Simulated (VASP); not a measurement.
Wanted: the native input for a VASP 6.6.1 run.

- Task: single point
- Functional: PBE
- Potentials or basis: VASP PAW PBE potentials, release 64 (Mg, S)
- Cutoff: 600 eV
- k mesh: 4 × 4 × 4
- Occupations: gaussian, width 0.2 eV
- Spin: no spin polarisation
- Dipole correction: no
- Further INCAR settings: ALGO = Normal; EDIFF = 1e-06; NBANDS = 15

The structure of Mg4S lies in POSCAR:

```
Mg4S
1.0
    4.9940678476      0.0000000000      0.0000000000
    0.0000000000      4.9940678476      0.0000000000
    0.0000000000      0.0000000000      4.9940678476
Mg S
4 1
Direct
    0.2843618771      0.2843618771      0.2843618771
    0.7156381229      0.7156381229      0.2843618771
    0.2843618771      0.7156381229      0.7156381229
    0.7156381229      0.2843618771      0.7156381229
    0.0000000000      0.0000000000      0.0000000000
```

The cell was generated, and may not be a known phase.

These files were run (other wordings do the same):

INCAR

```
PREC     = Accurate       # precision mode
ENCUT    = 600            # plane-wave cutoff, eV
EDIFF    = 1E-6           # SCF threshold, eV
ISMEAR   = 0              # smearing method
SIGMA    = 0.2            # smearing width, eV
LREAL    = F              # projectors in reciprocal space
LASPH    = T              # aspherical terms in the spheres
NELM     = 120            # most SCF steps
ALGO     = Normal         # electronic algorithm
ISIF     = 2              # what is computed and relaxed
LWAVE    = F              # write WAVECAR
LCHARG   = T              # write CHGCAR
GGA      = PE             # functional
LELF     = T              # ELF
LVHAR    = T            
NBANDS   = 15             # bands
GGA_COMPAT= F
```

KPOINTS

```
Automatic mesh
0
Gamma
  4 4 4
```

Potentials or basis: VASP PAW PBE potentials, release 64 (Mg, S).

Command:

```sh
$ cat potpaw_PBE.64/Mg/POTCAR potpaw_PBE.64/S/POTCAR > POTCAR
$ mpirun -np 1 vasp_std > vasp.out
```

It gave:

- Pressure: -0.1 GPa
- Largest force: 0.072 eV/Å
- Band gap on the k mesh: zero (bands 7 and 8 overlap by 2.67 eV)

It took 22 s on 1 thread of Intel Xeon 8481C, with other jobs on the host, peak memory 0.24 GiB.
